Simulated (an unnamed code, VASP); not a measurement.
# MgO in VASP and in the unnamed code

File POSCAR:

```
MgO
1.0
   -0.0372806204      2.1069301434      2.1069301434
    2.1069301434     -0.0372806204      2.1069301434
    2.1069301434      2.1069301434     -0.0372806204
Mg O
1 1
Direct
    0.0000000000      0.0000000000      0.0000000000
    0.5000000000      0.5000000000      0.5000000000
```

The input INCAR.step1:

```
SYSTEM = MgO
  PREC = Accurate
  ENCUT = 920
  ISMEAR = 0
  SIGMA = 0.01
  LREAL = .False.
  LASPH = .True.
  NELM = 120
  NBANDS = 15
  GGA = PE
  ALGO = Normal
  EDIFF = 1E-5
  LWAVE = .True.
  LCHARG = .False.
  GGA_COMPAT = .False.
```

File INCAR.step2:

```
SYSTEM = MgO
  PREC = Accurate
  ENCUT = 920
  EDIFF = 1E-6
  ISMEAR = 0
  SIGMA = 0.01
  LREAL = .False.
  LASPH = .True.
  NELM = 120
  ALGO = Normal
  ISIF = 2
  LWAVE = .False.
  LCHARG = .False.
  METAGGA = R2SCAN
  LMIXTAU = .True.
  NBANDS = 15
  ISTART = 1
  GGA_COMPAT = .False.
```

File KPOINTS:

```
regular mesh
0
Gamma
  10 10 10
  0 0 0
```

Input for the unnamed code:

```yaml
crystal:
  lattice:
    - [-0.0372806204, 2.1069301434, 2.1069301434]
    - [2.1069301434, -0.0372806204, 2.1069301434]
    - [2.1069301434, 2.1069301434, -0.0372806204]
  atoms:
    - { symbol: Mg, position: [0.0, 0.0, 0.0] }
    - { symbol: O, position: [0.5, 0.5, 0.5] }
kpoints:
  mp_grid: { grid: [10, 10, 10] }
  band_path:
    path:
      - [0.0, 0.0, 0.0]
      - [0.5, 0.0, 0.5]
      - [0.625, 0.25, 0.625]
      - [0.375, 0.375, 0.75]
      - [0.5, 0.5, 0.5]
      - [0.5, 0.25, 0.75]
    npoints: 1
hamiltonian:
  xc: r2scan
scf:
  occupations: { method: fixed }
  n_extra_bands: 4
output:
  forces: true
  stress: true
  eigenvalues: true
```

Change from the starting cell: epitaxial_111 strain +2.0%.

Alike in both runs: task single point; functional r2SCAN; k mesh 10 × 10 × 10; no spin polarisation.

|  | VASP | unnamed code |
| --- | --- | --- |
| version | VASP 6.6.1 | unnamed code |
| potentials or method | VASP PAW PBE potentials, release 64 (Mg_sv, O) | plane waves, PAW |
| plane-wave cutoff (eV) | 920 | 500 |
| occupations | gaussian, width 0.01 eV | fixed |
| valence electrons in the cell | 16 | 16 |

The unnamed code gave:

| Property | Result |
| --- | --- |
| gap on the k mesh at the Fermi level (eV) | 5.22 |
| pressure (GPa) | -5.1 |
| traceless stress, the component that is largest in VASP (GPa) | 2.56 |

Task: Which values does VASP return?

Result: gap on the k mesh at the Fermi level (eV): 5.23; pressure (GPa): -4.6; traceless stress, the component that is largest in VASP (GPa): 2.50.

VASP's potentials were made for PBE, not for r2SCAN.

Run times:

|  | VASP | unnamed code |
| --- | --- | --- |
| wall time | not given | 1.6 s |
| run on | 1 core | 2 threads |
| processor | AMD EPYC 9R45 (Zen 5) | AMD EPYC 7R13 (Zen 3) |
| launch command | `mpirun -np 1 vasp_std > vasp.out` | `dft run input.yaml --threads 2 --pin off --max-ram 20275MiB --backend cpu --events-out ev --progress --plain --runs-dir out` |

Each run was timed once on a shared host, so it is rough. A run may also have computed things that aren't shown. The unnamed code was a development build.
